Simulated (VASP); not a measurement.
# C (P6_3/mmc) in VASP: a series of runs, part 2 of 2

VASP 6.6.1. The steps go on from the part before.

**3. Single point, LDA**

INCAR

```
ALGO     = Normal         # electronic algorithm
EDIFF    = 1E-6           # SCF threshold, eV
ENCUT    = 600            # plane-wave cutoff, eV
GGA      = CA             # functional
GGA_COMPAT= F            
ISIF     = 2              # what is computed and relaxed
ISMEAR   = 0              # smearing method
LASPH    = T              # aspherical terms in the spheres
LCHARG   = T              # write CHGCAR
LELF     = T              # ELF
LREAL    = F              # projectors in reciprocal space
LVHAR    = T            
LWAVE    = F              # write WAVECAR
NBANDS   = 16             # bands
NELM     = 120            # most SCF steps
PREC     = Accurate       # precision mode
SIGMA    = 0.01           # smearing width, eV
```

KPOINTS

```
k-points
0
Gamma
  12 12 8
```

POSCAR

```
C
1.0
    2.5100000000      0.0000000000      0.0000000000
   -1.2550000000      2.1737237635      0.0000000000
    0.0000000000      0.0000000000      4.1600000000
C
4
Direct
    0.3333333333      0.6666666667      0.0625000000
    0.6666666667      0.3333333333      0.5625000000
    0.6666666667      0.3333333333      0.9375000000
    0.3333333333      0.6666666667      0.4375000000
```

Potentials or basis: VASP PAW LDA potentials, release 64 (C).

The run is started by

```bash
$ cat potpaw_LDA.64/C/POTCAR > POTCAR
$ mpirun -np 1 vasp_std > vasp.out
```

Run time: 20 s. Hardware: 1 thread of Intel Xeon 8481C, shared host; peak memory 0.14 GiB.

Results (log left out):

* Free energy: -40.3848 eV
* Pressure: -11.3 GPa
* Largest force: 0.065 eV/Å
* Band gap on the k mesh: 3.16 eV (least direct gap 4.90 eV)

Forces in eV/Å, atoms in the order of the input:
```
C    0.000  0.000  0.065
C    0.000  0.000  0.065
C    0.000  0.000 -0.065
C    0.000  0.000 -0.065
```

Stress tensor (GPa, compression positive):
```
-13.30   0.00   0.00
  0.00 -13.30   0.00
  0.00   0.00  -7.26
```

Levels at points of the mesh, in eV from the valence-band top:
| k point | band 4 | band 5 | band 6 | band 7 | band 8 | band 9 | band 10 | band 11 | band 12 | band 13 |
| --- | --- | --- | --- | --- | --- | --- | --- | --- | --- | --- |
| (0.00, 0.00, 0.00) | -3.10 | -3.10 | -0.43 | 0.00 | 0.00 | 4.90 | 4.90 | 5.39 | 8.18 | 9.47 |
| (0.50, 0.00, 0.00) | -9.87 | -9.23 | -6.47 | -5.95 | -3.11 | 4.40 | 7.95 | 8.23 | 8.36 | 11.15 |
| (0.00, 0.00, 0.50) | -6.91 | -1.86 | -1.86 | -1.86 | -1.86 | 7.18 | 7.18 | 7.18 | 7.18 | 7.63 |
| (0.50, 0.00, 0.50) | -12.92 | -5.09 | -5.09 | -4.74 | -4.74 | 5.81 | 5.81 | 6.59 | 6.59 | 12.42 |

Caveat: the stress differs along the axes, from -13 to -7 GPa. A k mesh can miss the band edges.

**4. Single point, LDA**

INCAR

```
SYSTEM = C
PREC = Accurate
ENCUT = 600
EDIFF = 1E-6
ISMEAR = 0
SIGMA = 0.01
LREAL = .False.
LASPH = .True.
NELM = 120
ALGO = Normal
ISIF = 2
LWAVE = .False.
LCHARG = .False.
GGA = CA
NBANDS = 16
GGA_COMPAT = .False.
```

KPOINTS

```
regular mesh
0
Gamma
  12 12 8
  0 0 0
```

POSCAR

```
C
1.0
    2.5100000000      0.0000000000      0.0000000000
   -1.2550000000      2.1737237635      0.0000000000
    0.0000000000      0.0000000000      4.1600000000
C
4
Direct
    0.3333333333      0.6666666667      0.0733173100
    0.6666666667      0.3333333333      0.5733173100
    0.6666666667      0.3333333333      0.9266826900
    0.3333333333      0.6666666667      0.4266826900
```

Potentials or basis: VASP PAW LDA potentials, release 64 (C).

The run is started by

```bash
$ cat potpaw_LDA.64/C/POTCAR > POTCAR
$ mpirun -np 1 vasp_std > vasp.out
```

OUTCAR:

```text
SYSTEM = C
   PREC = Accurate
   ENCUT = 600
   EDIFF = 1E-6
   ISMEAR = 0
   LREAL = .False.
   LASPH = .True.
   NELM = 120
   ISIF = 2
   GGA = CA

 ion  position               nearest neighbor table
   1  0.333  0.667  0.073-   4 1.47   3 1.57   3 1.57   3 1.57
   2  0.667  0.333  0.573-   3 1.47   4 1.57   4 1.57   4 1.57
   3  0.667  0.333  0.927-   2 1.47   1 1.57   1 1.57   1 1.57
   4  0.333  0.667  0.427-   1 1.47   2 1.57   2 1.57   2 1.57

  LATTYP: Found a hexagonal cell.
 ALAT       =     2.5100000000
 C/A-ratio  =     1.6573705179

  Lattice vectors:

 A1 = (   2.5100000000,   0.0000000000,   0.0000000000)
 A2 = (  -1.2550000000,   2.1737237635,   0.0000000000)
 A3 = (   0.0000000000,   0.0000000000,   4.1600000000)

Analysis of symmetry for initial positions (statically):
=====================================================================
 Subroutine PRICEL returns:
 Original cell was already a primitive cell.

 Routine SETGRP: Setting up the symmetry group for a
 hexagonal supercell.

[... 173 lines left out ...]
 E-fermi :  10.8584     XC(G=0): -13.4960

 val. band max:       10.8172243013   @ k =   0.0000   0.0000   0.0000
 cond. band min:      12.0065601665   @ k =   0.3333   0.3333   0.0000
 fundamental gap:      1.1893358652
 Fermi energy:        10.8583541899

 k-point     1 :       0.0000    0.0000    0.0000
  band No.  band energies     occupation
      1     -11.6184      2.00000
      2      -5.6446      2.00000
      3      -4.3017      2.00000
      4       7.0887      2.00000
      5       7.0887      2.00000
      6       8.0453      2.00000
[... 433 lines left out ...]
      3      -1.5525      2.00000
      4       0.1606      2.00000
      5       3.3915      2.00000
      6       4.4740      2.00000
[... 8 lines left out ...]
     15      24.2289      0.00000
     16      26.7877      0.00000

 [... further k-points ...]

------------------------ aborting loop because EDIFF is reached ----------------------------------------

  FORCE on cell =-STRESS in cart. coord.  units (eV):
  Direction    XX          YY          ZZ          XY          YZ          ZX
  --------------------------------------------------------------------------------------
  -------------------------------------------------------------------------------------
  Total       -1.9676128     -1.9676128     -0.0835897      0.0000000      0.0000000     -0.0000000
  in kB     -138.8925072   -138.8925072     -5.9005406      0.0000000      0.0000000     -0.0000000
  external PRESSURE =     -94.5618517 kB  Pullay stress =       0.0000000 kB

 VOLUME and BASIS-vectors are now :
 -----------------------------------------------------------------------------
  energy-cutoff  :      600.00
  volume of cell :       22.70
      direct lattice vectors                 reciprocal lattice vectors
     2.510000000  0.000000000  0.000000000     0.398406375  0.230020028  0.000000000
    -1.255000000  2.173723763  0.000000000     0.000000000  0.460040055  0.000000000
     0.000000000  0.000000000  4.160000000     0.000000000  0.000000000  0.240384615

 POSITION                                       TOTAL-FORCE (eV/Angst)
 -----------------------------------------------------------------------------------
     -0.00000      1.44915      0.30500        -0.000000      0.000000     -3.629052
      1.25500      0.72457      2.38500         0.000000     -0.000000     -3.629052
      1.25500      0.72457      3.85500         0.000000     -0.000000      3.629052
     -0.00000      1.44915      1.77500        -0.000000      0.000000      3.629052
 -----------------------------------------------------------------------------------
    total drift:                               -0.000000      0.000000     -0.000000

  FREE ENERGIE OF THE ION-ELECTRON SYSTEM (eV)
  ---------------------------------------------------
  free  energy   TOTEN  =       -40.0787666259 eV

  energy  without entropy=      -40.0787666259  energy(sigma->0) =      -40.07876663
```

Run time: 30 s. Hardware: 1 thread of Intel Xeon 8481C, shared host; peak memory 0.14 GiB.

What came out:

```yaml
Free_energy: -40.0788 eV
Pressure: -9.5 GPa
Largest_force: 3.629 eV/Å
Band_gap_on_the_k_mesh: 1.19 eV (least direct gap 3.45 eV)
```

Forces in eV/Å, atoms in the order of the input:
```
C    0.000  0.000 -3.629
C    0.000  0.000 -3.629
C    0.000  0.000  3.629
C    0.000  0.000  3.629
```

Stress tensor (GPa, compression positive):
```
-13.89   0.00   0.00
  0.00 -13.89   0.00
  0.00   0.00  -0.59
```

Caveat: the stress differs along the axes, from -14 to -1 GPa; forces of over 1 eV/Å act on the atoms, so gaps and moduli don't describe the material at rest.

**5. Overview**

| cell | gap on the mesh (eV) | pressure (GPa) | largest force (eV/Å) |
| --- | --- | --- | --- |
| as given, atomic positions A | 3.28 | -9.3 | 1.97 |
| as given, atomic positions B | 3.16 | -11.3 | 0.06 |
| as given, atomic positions C | 1.19 | -9.5 | 3.63 |

Alike in all rows: task single point; level LDA; potentials or basis VASP PAW LDA potentials, release 64 (C); no spin polarisation; k mesh 12 × 12 × 8; cutoff (eV) 600; smearing gaussian 0.01 eV.

Caveats: forces of over 1 eV/Å act on the atoms, so gaps and moduli don't describe the material at rest (at least some runs); the stress differs along the axes, from -12 to -5 GPa (at least some runs); the stress differs along the axes, from -13 to -7 GPa (at least some runs); the stress differs along the axes, from -14 to -1 GPa (at least some runs).

Absolute energies hang on the potentials; compare differences alone.
